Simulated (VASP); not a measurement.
Input of a VASP 6.6.1 run:

The input INCAR:

```
  ALGO = Normal
  EDIFF = 1E-6
  ENCUT = 500
  GGA = PS
  GGA_COMPAT = F
  ISIF = 2
  ISMEAR = 0
  LASPH = T
  LCHARG = F
  LREAL = F
  LWAVE = F
  NBANDS = 16
  NELM = 120
  PREC = Accurate
  SIGMA = 0.02
```

KPOINTS

```
k-points
0
Gamma
  9 7 16
```

Contents of POSCAR:

```
GaAs
1.0
    3.8681183844     -0.0000000009     -0.0000837807
   -0.0000000013      5.4703454801     -0.0001172694
    1.9340140711     -2.7352173998      2.0442541811
Ga As
1 1
Direct
    0.0000164328      0.0045455003     -0.0000170043
    0.4999835672      0.7454544997      0.0000170043
```

Potentials or basis: VASP PAW PBE potentials, release 64 (Ga_d, As).

Run with:

```console
$ cat potpaw_PBE.64/Ga_d/POTCAR potpaw_PBE.64/As/POTCAR > POTCAR
$ mpirun -np 1 vasp_std > vasp.out
```

Question: What does it give for the band gap on the k mesh?

Answer: 0.52 eV.

Question: Estimate the pressure.

Answer: 3.8 GPa.

Stress tensor (GPa, compression positive):
```
6.43 0.00 0.00
0.00 4.69 0.00
0.00 0.00 0.18
```

Caveat: the stress differs along the axes, from 0 to 6 GPa; semilocal functionals underestimate gaps, and a narrow one can read as zero; the PAW data sets were made with another functional, which shifts forces and pressure a little. A k mesh can miss the band edges.

Cost: the PBEsol single point behind this (2 atoms in its input) took 9.3 min (wall time) on one MPI rank of virtual AMD Turin. The host was shared with other jobs, which can slow a run.
